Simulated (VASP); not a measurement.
GaSb, 4 atoms in the cell. The cell holds a slab with vacuum, 4 atoms: a = 4.349 Å, b = 4.349 Å, c = 18.910 Å, α = 90.00°, β = 90.00°, γ = 120.00°.  This cell differs from its parent crystal: layers slid over each other.

```yaml
Program: VASP 6.6.1
Task: single point
Functional: PBE
Dispersion: D3(BJ)
Potentials_or_basis: VASP PAW PBE potentials, release 64 (Ga_d, Sb)
Cutoff: 400 eV
k_mesh: 6 × 6 × 1
Occupations: gaussian, width 0.05 eV
Spin: no spin polarisation
Dipole_correction: yes
Further_INCAR_settings: ALGO = Normal; EDIFF = 1e-06; NBANDS = 26; NELMDL = -8
```

Potentials or basis: VASP PAW PBE potentials, release 64 (Ga_d, Sb).

The run is started by

```sh
$ cat potpaw_PBE.64/Ga_d/POTCAR potpaw_PBE.64/Sb/POTCAR > POTCAR
$ mpirun -np 1 vasp_std > vasp.out
```

Hardware: 1 thread of AMD EPYC (Zen 3), on a shared host.

**Question.** How long does it take, and how much memory?

**Answer.** Run time: 3.2 min on 1 thread of AMD EPYC (Zen 3) (shared host), peak memory 0.29 GiB. Counts: scf iterations 24, k points 13.
